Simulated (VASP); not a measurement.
# MoS2 (P6_3/mmc) in VASP: a series of runs

The runs below take MoS2 through single point, with HSE06, PBE, PBEsol.

All numbers are computed with VASP 6.6.1; they aren't measurements. Logs are shortened: lines on timing, memory, paths and dates and some standing lists are left out, and cuts for length are marked.

## 1. The cell of the first run

The structure is hexagonal, space group P6_3/mmc (No. 194). Conventional cell: a = 3.173 Å, b = 3.173 Å, c = 12.436 Å, α = 90.00°, β = 90.00°, γ = 120.00°. Mo (site symmetry -6m2) has 6 S at 2.40 Å and 6 Mo at 3.17 Å within 3.2 Å. Within 3.2 Å of S (site symmetry 3m) lie 3 Mo at 2.40 Å and 7 S at 3.11 to 3.17 Å.

## 2. Single point, HSE06

Input file POSCAR:

```
MoS2
1.0
    3.1730194941      0.0000000000      0.0000000000
   -1.5865097470      2.7479154886      0.0000000000
    0.0000000000      0.0000000000     12.4359056939
Mo S
2 4
Direct
    0.3333333333      0.6666666667      0.2500000000
    0.6666666667      0.3333333333      0.7500000000
    0.3333333333      0.6666666667      0.6249005388
    0.6666666667      0.3333333333      0.1249005388
    0.3333333333      0.6666666667      0.8750994612
    0.6666666667      0.3333333333      0.3750994612
```

Input file INCAR.step1:

```
ALGO = Normal
EDIFF = 1E-5
ENCUT = 520
GGA = PE
ISIF = 2
ISMEAR = 0
KPAR = 4
LASPH = True
LCHARG = False
LREAL = False
LWAVE = True
NBANDS = 35
NELM = 80
PREC = Accurate
SIGMA = 0.01
```

Input file INCAR.step2:

```
ALGO = Normal
EDIFF = 1E-6
ENCUT = 520
GGA = PE
HFSCREEN = 0.2079
ISIF = 2
ISMEAR = 0
ISTART = 1
KPAR = 4
LASPH = True
LCHARG = False
LHFCALC = True
LREAL = False
LWAVE = False
NBANDS = 35
NELM = 80
PREC = Accurate
PRECFOCK = Fast
SIGMA = 0.01
```

Input file KPOINTS:

```
k-points
0
Gamma
  6 6 2
```

Potentials or basis: VASP PAW PBE potentials, release 64 (Mo_sv, S).

Run with:

```console
$ cat potpaw_PBE.64/Mo_sv/POTCAR potpaw_PBE.64/S/POTCAR > POTCAR
$ cp INCAR.step1 INCAR
$ mpirun -np 4 vasp_std > vasp.out
$ cp INCAR.step2 INCAR
$ mpirun -np 4 vasp_std > vasp.out
```

OUTCAR:

```text
EDIFF = 1E-6
   ENCUT = 520
   GGA = PE
   HFSCREEN = 0.2079
   ISIF = 2
   ISMEAR = 0
   ISTART = 1
   LASPH = True
   LHFCALC = True
   LREAL = False
   NELM = 80
   PREC = Accurate
   PRECFOCK = Fast

 ion  position               nearest neighbor table
   1  0.333  0.667  0.250-   4 2.40   6 2.40   4 2.40   6 2.40   4 2.40   6 2.40
   2  0.667  0.333  0.750-   3 2.40   5 2.40   3 2.40   5 2.40   3 2.40   5 2.40
   3  0.333  0.667  0.625-   2 2.40   2 2.40   2 2.40
   4  0.667  0.333  0.125-   1 2.40   1 2.40   1 2.40
   5  0.333  0.667  0.875-   2 2.40   2 2.40   2 2.40
   6  0.667  0.333  0.375-   1 2.40   1 2.40   1 2.40

  LATTYP: Found a hexagonal cell.
 ALAT       =     3.1730194941
 C/A-ratio  =     3.9192654558

  Lattice vectors:

 A1 = (   3.1730194941,   0.0000000000,   0.0000000000)
 A2 = (  -1.5865097470,   2.7479154886,   0.0000000000)
 A3 = (   0.0000000000,   0.0000000000,  12.4359056939)

Analysis of symmetry for initial positions (statically):
=====================================================================
 Subroutine PRICEL returns:
 Original cell was already a primitive cell.

 Routine SETGRP: Setting up the symmetry group for a
 hexagonal supercell.

 Subroutine GETGRP returns: Found 24 space group operations
 (whereof 12 operations were pure point group operations)
 out of a pool of 24 trial point group operations.

The static configuration has the point symmetry D_3d.
 The point group associated with its full space group is D_6h.

Analysis of symmetry for dynamics (positions and initial velocities):
=====================================================================
 Subroutine PRICEL returns:
 Original cell was already a primitive cell.

 Routine SETGRP: Setting up the symmetry group for a
 hexagonal supercell.

 Subroutine GETGRP returns: Found 24 space group operations
 (whereof 12 operations were pure point group operations)
 out of a pool of 24 trial point group operations.

The dynamic configuration has the point symmetry D_3d.
 The point group associated with its full space group is D_6h.

 Subroutine INISYM returns: Found 24 space group operations
 (whereof 12 operations are pure point group operations),
 and found     1 'primitive' translations

[... 96 lines left out ...]
   NFREE  =      0    steps in history (QN), initial steepest desc. (CG)
   ISIF   =      2    stress and relaxation
   ISYM   =      3    0-nonsym 1-usesym 2-fastsym
   POTIM  = 0.5000    time-step for ionic-motion
   TEBEG  =    0.0;   TEEND  =   0.0 temperature during run
   PSTRESS=    0.0 pullay stress
   NELECT =      52.0000    total number of electrons
   NUPDOWN=      -1.0000    fix difference up-down
   EMIN   =  10.00;   EMAX   =-10.00  energy-range for DOS
   EFERMI =   0.00;   METHOD = LEGACY
   ISMEAR =     0;   SIGMA  =   0.01  broadening in eV -4-tet -1-fermi 0-gaus
   EFERMI_NEDOS =   21; number of points for ismear=-14 and -15
   IALGO  =     38    algorithm
   IMIX   =      1    mixing-type and parameters
     AMIX     =   0.40;   BMIX     =  1.00
     AMIX_MAG =   1.60;   BMIX_MAG =  1.00
  volume/ion in A,a.u.               =      18.07       121.95
  Fermi-wavevector in a.u.,A,eV,Ry     =   1.281420  2.421532 22.341266  1.642037
  Thomas-Fermi vector in A             =   2.413791
   LORBIT       =      0    0 simple, 1 ext, 2 COOP (PROOUT), +10 PAW based schemes
   GGA     = PE    functional components
   LHFCALC =     T    Hartree Fock is set to
   PRECFOCK=fast      Normal, Fast or Accurate (Low or Medium for compatibility)
   ENCUT4O =  -1.0   cutoff for four orbital integrals eV
   NKREDX  =     1    reduce k-point grid by
   NKREDY  =     1    reduce k-point grid by
   NKREDZ  =     1    reduce k-point grid by
   AEXX    =    0.2500 exact exchange contribution
   HFSCREEN=    0.2079 screening length (either q_TF or 0.3 A-1)
   HFSCREENC=   0.2079 screening length for correlation (either q_TF or 0.3 A-1)
   ENCUTFOCK=  -1.0 apply spherical cutoff to Coloumb kernel
   IVDW    =     0    specifies the selected vdW correction
   LEPSILON=     F    determine dielectric tensor
   LRPA    =     F    only Hartree local field effects (RPA)
 non-spin polarized calculation
 Gauss-broadening in eV      SIGMA  =   0.01
  energy-cutoff  :      520.00
  volume of cell :      108.43
 maximum number of plane-waves:      2944
 NGX is ok and might be reduce to    24

 number of electron      51.9999999 magnetization

 Free energy of the ion-electron system (eV)
  ---------------------------------------------------
  ext. energy  EPLUGINS =         0.00000000
  ---------------------------------------------------
  free energy    TOTEN  =       -52.28533641 eV

  energy without entropy =      -52.28533641  energy(sigma->0) =      -52.28533641

 E-fermi :   7.0347     XC(G=0):  -8.8530

 val. band max:        6.9452182561   @ k =   0.0000   0.0000   0.0000
 cond. band min:       8.4424156910   @ k =   0.3333   0.3333   0.0000
 fundamental gap:      1.4971974349
 Fermi energy:         7.0347154111

 k-point     1 :       0.0000    0.0000    0.0000
  band No.  band energies     occupation
      1     -58.5940      2.00000
      2     -58.5939      2.00000
      3     -31.3246      2.00000
      4     -31.3244      2.00000
      5     -31.0700      2.00000
      6     -31.0700      2.00000
[... 521 lines left out ...]
     34      12.1565      0.00000
     35      14.5017      0.00000

------------------------ aborting loop because EDIFF is reached ----------------------------------------

  FORCE on cell =-STRESS in cart. coord.  units (eV):
  Direction    XX          YY          ZZ          XY          YZ          ZX
  --------------------------------------------------------------------------------------
  -------------------------------------------------------------------------------------
  Total       -2.0188009     -2.0188009     -1.2384026     -0.0000000     -0.0000000      0.0000000
  in kB      -29.8298132    -29.8298132    -18.2986439     -0.0000000     -0.0000000      0.0000000
  external PRESSURE =     -25.9860901 kB  Pullay stress =       0.0000000 kB

 VOLUME and BASIS-vectors are now :
 -----------------------------------------------------------------------------
  energy-cutoff  :      520.00
  volume of cell :      108.43
      direct lattice vectors                 reciprocal lattice vectors
     3.173019494  0.000000000  0.000000000     0.315157219  0.181956105  0.000000000
    -1.586509747  2.747915489  0.000000000     0.000000000  0.363912211  0.000000000
     0.000000000  0.000000000 12.435905694     0.000000000  0.000000000  0.080412318

 POSITION                                       TOTAL-FORCE (eV/Angst)
 -----------------------------------------------------------------------------------
     -0.00000      1.83194      3.10898         0.000000      0.000000      0.000000
      1.58651      0.91597      9.32693        -0.000000      0.000000      0.000000
     -0.00000      1.83194      7.77120         0.000000      0.000000      0.433921
      1.58651      0.91597      1.55325        -0.000000     -0.000000      0.433921
     -0.00000      1.83194     10.88265         0.000000      0.000000     -0.433921
      1.58651      0.91597      4.66470         0.000000     -0.000000     -0.433921
 -----------------------------------------------------------------------------------
    total drift:                                0.000000     -0.000000      0.000000

  FREE ENERGIE OF THE ION-ELECTRON SYSTEM (eV)
  ---------------------------------------------------
  free  energy   TOTEN  =       -52.2853364086 eV

  energy  without entropy=      -52.2853364086  energy(sigma->0) =      -52.28533641
```

OSZICAR.step1:

```text
N       E                     dE             d eps       ncg     rms          rms(c)
DAV:   1     0.438071631274E+03    0.43807E+03   -0.29341E+04  1092   0.141E+03
DAV:   2    -0.234510518644E+02   -0.46152E+03   -0.44648E+03  1188   0.367E+02
DAV:   3    -0.460950055710E+02   -0.22644E+02   -0.22194E+02  1178   0.735E+01
DAV:   4    -0.465770181668E+02   -0.48201E+00   -0.48022E+00  1162   0.109E+01
DAV:   5    -0.465862290981E+02   -0.92109E-02   -0.92084E-02  1139   0.150E+00    0.341E+01
DAV:   6    -0.444082269350E+02    0.21780E+01   -0.12454E+01  1080   0.225E+01    0.127E+01
DAV:   7    -0.439904423327E+02    0.41778E+00   -0.52600E+00  1066   0.146E+01    0.812E+00
DAV:   8    -0.436301306068E+02    0.36031E+00   -0.82715E-01  1065   0.617E+00    0.292E+00
DAV:   9    -0.436396382733E+02   -0.95077E-02   -0.97487E-02  1132   0.156E+00    0.127E+00
DAV:  10    -0.436318650557E+02    0.77732E-02   -0.30755E-02  1069   0.119E+00    0.399E-01
DAV:  11    -0.436320037158E+02   -0.13866E-03   -0.18017E-03  1086   0.225E-01    0.231E-01
DAV:  12    -0.436318408044E+02    0.16291E-03   -0.48089E-04  1091   0.128E-01    0.112E-01
DAV:  13    -0.436318420746E+02   -0.12702E-05   -0.16539E-04  1095   0.642E-02    0.983E-03
DAV:  14    -0.436318459521E+02   -0.38775E-05   -0.10788E-05   675   0.156E-02
   1 F= -.43631846E+02 E0= -.43631846E+02  d E =-.404105-124
```

Wall time 23 min (4 MPI ranks of Intel Xeon Platinum 8259CL at 2.50GHz (Skylake/Cascade Lake), shared host); peak memory 0.37 GiB.

What came out:

* Free energy: -52.2853 eV
* Pressure: -2.6 GPa
* Largest force: 0.434 eV/Å
* Band gap on the k mesh: 1.50 eV (least direct gap 2.09 eV)

Forces in eV/Å, atoms in the order of the input:
```
Mo   0.000  0.000  0.000
Mo   0.000  0.000  0.000
S    0.000  0.000  0.434
S    0.000  0.000  0.434
S    0.000  0.000 -0.434
S    0.000  0.000 -0.434
```

Levels at points of the mesh, in eV from the valence-band top:
| k point | band 24 | band 25 | band 26 | band 27 | band 28 | band 29 |
| --- | --- | --- | --- | --- | --- | --- |
| (0.00, 0.00, 0.00) | -1.48 | -1.17 | 0.00 | 2.84 | 2.84 | 2.86 |
| (0.50, 0.00, 0.00) | -1.78 | -1.55 | -1.42 | 2.24 | 2.29 | 2.70 |
| (0.00, 0.00, 0.50) | -2.38 | -0.31 | -0.31 | 2.84 | 2.84 | 2.84 |
| (0.50, 0.00, 0.50) | -1.87 | -1.48 | -1.48 | 2.26 | 2.26 | 2.84 |

Caveat: the PAW data sets were made with another functional, which shifts forces and pressure a little; this functional lacks dispersion, which binds layers or chains, so the pressure and a relaxed spacing across them are unreliable. A k mesh can miss the band edges.

## 3. Single point, PBE

Input file INCAR:

```
  PREC = Accurate
  ENCUT = 500
  EDIFF = 1E-6
  ISMEAR = 0
  SIGMA = 0.01
  LREAL = F
  LASPH = T
  NELM = 120
  ALGO = Normal
  ISIF = 2
  LWAVE = F
  LCHARG = F
  GGA = PE
  NBANDS = 35
  GGA_COMPAT = F
```

Input file KPOINTS:

```
Automatic mesh
0
Gamma
  6 6 2
```

POSCAR is that of step 2.

Potentials or basis: VASP PAW PBE potentials, release 64 (Mo_sv, S).

Run with:

```console
$ cat potpaw_PBE.64/Mo_sv/POTCAR potpaw_PBE.64/S/POTCAR > POTCAR
$ mpirun -np 1 vasp_std > vasp.out
```

Wall time 66 s (1 thread of Intel Xeon (Emerald Rapids), shared host); peak memory 0.23 GiB.

Results (log left out):

```yaml
Free_energy: -43.6314 eV
Pressure: 2.3 GPa
Largest_force: 0.102 eV/Å
Band_gap_on_the_k_mesh: 0.95 eV (least direct gap 1.64 eV)
```

Forces on the atoms (eV/Å):
```
Mo   0.000  0.000  0.000
Mo   0.000  0.000  0.000
S    0.000  0.000 -0.102
S    0.000  0.000 -0.102
S    0.000  0.000  0.102
S    0.000  0.000  0.102
```

Stress tensor (GPa, compression positive):
```
1.80 0.00 0.00
0.00 1.80 0.00
0.00 0.00 3.16
```

Levels at points of the mesh, in eV from the valence-band top:
| k point | band 23 | band 24 | band 25 | band 26 | band 27 | band 28 | band 29 | band 30 |
| --- | --- | --- | --- | --- | --- | --- | --- | --- |
| (0.00, 0.00, 0.00) | -2.16 | -1.25 | -1.08 | 0.00 | 2.11 | 2.11 | 2.14 | 2.14 |
| (0.50, 0.00, 0.00) | -1.73 | -1.56 | -1.37 | -1.26 | 1.60 | 1.64 | 2.02 | 2.25 |
| (0.00, 0.00, 0.50) | -2.18 | -2.18 | -0.27 | -0.27 | 2.12 | 2.12 | 2.12 | 2.12 |
| (0.50, 0.00, 0.50) | -1.65 | -1.65 | -1.31 | -1.31 | 1.62 | 1.62 | 2.15 | 2.15 |

Caveat: this functional lacks dispersion, which binds layers or chains, so the pressure and a relaxed spacing across them are unreliable.

## 4. Single point, PBEsol

Input file INCAR:

```
PREC = Accurate
ENCUT = 500
EDIFF = 1E-6
ISMEAR = 0
SIGMA = 0.01
LREAL = False
LASPH = True
NELM = 120
ALGO = Normal
ISIF = 2
LWAVE = False
LCHARG = True
GGA = PS
LELF = True
LVHAR = True
NBANDS = 35
GGA_COMPAT = False
```

Input file KPOINTS:

```
regular mesh
0
Gamma
  12 12 4
```

POSCAR is that of step 3.

Run with:

```console
$ cat potpaw_PBE.64/Mo_sv/POTCAR potpaw_PBE.64/S/POTCAR > POTCAR
$ mpirun -np 1 vasp_std > vasp.out
```

Run time: 3.2 min. Hardware: 1 thread of Intel Xeon (Emerald Rapids), shared host; peak memory 0.32 GiB.

The run converged. Its results:

| Property | Result |
| --- | --- |
| Free energy | -46.8847 eV |
| Pressure | -2.5 GPa |
| Largest force | 0.148 eV/Å |
| Band gap on the k mesh | 0.91 eV (least direct gap 1.64 eV) |

Forces in eV/Å, atoms in the order of the input:
```
Mo   0.000  0.000  0.000
Mo   0.000  0.000  0.000
S    0.000  0.000  0.148
S    0.000  0.000  0.148
S    0.000  0.000 -0.148
S    0.000  0.000 -0.148
```

Stress tensor (GPa, compression positive):
```
-3.14  0.00  0.00
 0.00 -3.14  0.00
 0.00  0.00 -1.20
```

Levels at points of the mesh, in eV from the valence-band top:
| k point | band 24 | band 25 | band 26 | band 27 | band 28 | band 29 |
| --- | --- | --- | --- | --- | --- | --- |
| (0.00, 0.00, 0.00) | -1.23 | -1.12 | 0.00 | 2.11 | 2.11 | 2.13 |
| (0.50, 0.00, 0.00) | -1.56 | -1.41 | -1.29 | 1.59 | 1.63 | 2.00 |
| (0.00, 0.00, 0.50) | -2.19 | -0.27 | -0.27 | 2.12 | 2.12 | 2.12 |
| (0.50, 0.00, 0.50) | -1.64 | -1.34 | -1.34 | 1.61 | 1.61 | 2.14 |

Caveat: the PAW data sets were made with another functional, which shifts forces and pressure a little; this functional lacks dispersion, which binds layers or chains, so the pressure and a relaxed spacing across them are unreliable. A hybrid or GW would open this gap; PBEsol tends to underestimate it.

## 5. Overview

```tsv
level	k mesh	cutoff (eV)	grid for exact exchange (PRECFOCK)	share of exact exchange	screening parameter	gap on the mesh (eV)	pressure (GPa)	largest force (eV/Å)
HSE06	6 × 6 × 2	520	Fast	0.25	0.2079 1/Å	1.50	-2.6	0.43
PBE	6 × 6 × 2	500	-	-	-	0.95	2.3	0.10
PBEsol	12 × 12 × 4	500	-	-	-	0.91	-2.5	0.15
```

Alike in all rows: task single point; potentials or basis VASP PAW PBE potentials, release 64 (Mo_sv, S); no spin polarisation; cell as given; smearing gaussian 0.01 eV.

On the cell as given the gap runs from 0.91 eV (PBEsol) to 1.50 eV (HSE06); the meshes differ, which moves gaps too. The pressure there spans -2.6 GPa (HSE06) to 2.3 GPa (PBE); a positive pressure means that this level wants a larger cell, a negative one a smaller.

Caveats: this functional lacks dispersion, which binds layers or chains, so the pressure and a relaxed spacing across them are unreliable; the PAW data sets were made with another functional, which shifts forces and pressure a little (at least some runs).

Absolute energies hang on the potentials; compare differences alone.
